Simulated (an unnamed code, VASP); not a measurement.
Cu in VASP and in the unnamed code

INCAR

```
SYSTEM = Cu
PREC = Accurate
ENCUT = 600
EDIFF = 1E-6
ISMEAR = -1
SIGMA = 0.1
LREAL = .FALSE.
LASPH = .TRUE.
NELM = 100
ALGO = Normal
ISIF = 3
LWAVE = .FALSE.
LCHARG = .FALSE.
GGA = CA
IBRION = 2
NSW = 80
EDIFFG = -0.01
```

KPOINTS

```
regular mesh
0
G
  15 15 15
  0 0 0
```

Contents of POSCAR:

```
Cu
1.0
    0.0000000000      1.8074800000      1.8074800000
    1.8074800000      0.0000000000      1.8074800000
    1.8074800000      1.8074800000      0.0000000000
Cu
1
Direct
    0.0000000000      0.0000000000      0.0000000000
```

Input for the unnamed code:

```yaml
crystal:
  lattice:
    - [0.0, 1.80748, 1.80748]
    - [1.80748, 0.0, 1.80748]
    - [1.80748, 1.80748, 0.0]
  atoms:
    - { symbol: Cu, position: [0.0, 0.0, 0.0] }
hamiltonian:
  xc: lda
  pseudopotentials:
    kind: paw
    paw:
      Cu: "pseudopotentials/Cu.paw"
basis:
  ecutwfc: 420
  fft_grid_basis: typed
kpoints:
  mp_grid: { grid: [15, 15, 15], shift: [0, 0, 0] }
magnetization:
  spin_polarized: false
scf:
  occupations: { method: fermi_dirac, width: 0.1 }
relax:
  max_steps: 60
  f_tol: 0.01
  cell: {}
```

Alike in both runs: task relaxation of cell and atoms; functional LDA; k mesh 15 × 15 × 15; occupations fermi-dirac, width 0.1 eV; no spin polarisation.

```csv
,VASP,unnamed code
version,VASP 6.6.1,unnamed code
potentials or method,"VASP PAW LDA potentials, release 64 (Cu), cutoff 600 eV","plane waves (420 eV) with PAW, scalar-relativistic"
valence electrons in the cell,11,19
```

VASP gave:

- relaxed volume (Å³/atom): 10.94
- relaxed cell length with the largest relative difference (Å): 2.491

**Question.** Estimate the unnamed code's values.

**Answer.** Relaxed volume (Å³/atom): 10.88; relaxed cell length with the largest relative difference (Å): 2.487.

LDA's correlation is that of Perdew and Zunger in VASP and of Perdew and Wang (1992) in the unnamed code. VASP's potentials hold 11 valence electrons a cell and the unnamed code's 19, so a difference there can come from the potentials and not from the codes.
